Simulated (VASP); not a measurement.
Write the native input for VASP 6.6.1 that does the following.

```
Task                   : single point
Functional             : PBE
Potentials or basis    : VASP PAW PBE potentials, release 64 (Pb_d, S)
Cutoff                 : 520 eV
k mesh                 : 4 × 4 × 6
Occupations            : fermi-dirac, width 0.02 eV
Spin                   : no spin polarisation
Dipole correction      : no
Further INCAR settings : ALGO = Normal; EDIFF = 1e-06; NBANDS = 35
```

The structure of PbS2 lies in POSCAR:

```
PbS2
1.0
    6.3850437671      0.0000000000      0.0000000000
    0.0000000000      6.3850437671      0.0000000000
    0.0000000000      0.0000000000      3.9290393488
Pb S
2 4
Direct
    0.0000000000      0.0000000000      0.0000000000
    0.5000000000      0.5000000000      0.5000000000
    0.3067779322      0.3067779322      0.0000000000
    0.1932220678      0.8067779322      0.5000000000
    0.8067779322      0.1932220678      0.5000000000
    0.6932220678      0.6932220678      0.0000000000
```

These files were run (other wordings do the same):

INCAR

```
ALGO = Normal ; EDIFF = 1E-6
ENCUT = 520 ; GGA = PE
ISIF = 2 ; ISMEAR = -1
LASPH = True ; LCHARG = True
LELF = True ; LREAL = False
LVHAR = True ; LWAVE = False
NBANDS = 35 ; NELM = 80
PREC = Accurate ; SIGMA = 0.02
```

KPOINTS

```
k-points
0
Gamma
  4 4 6
```

Potentials or basis: VASP PAW PBE potentials, release 64 (Pb_d, S).

Run with:

```console
$ cat potpaw_PBE.64/Pb_d/POTCAR potpaw_PBE.64/S/POTCAR > POTCAR
$ mpirun -np 1 vasp_std > vasp.out
```

It gave:

```
Pressure               : 1.9 GPa
Largest force          : 0.111 eV/Å
Band gap on the k mesh : zero (bands 26 and 27 overlap by 0.03 eV)
```

Caveat: semilocal functionals underestimate gaps, so a narrow gap can read as zero; spin-orbit coupling is left out, which moves the levels of the heavy elements.

It took 96 s on 1 thread of Intel(R) Xeon(R) Platinum 8488C (Sapphire Rapids), with other jobs on the host, peak memory 0.3 GiB.
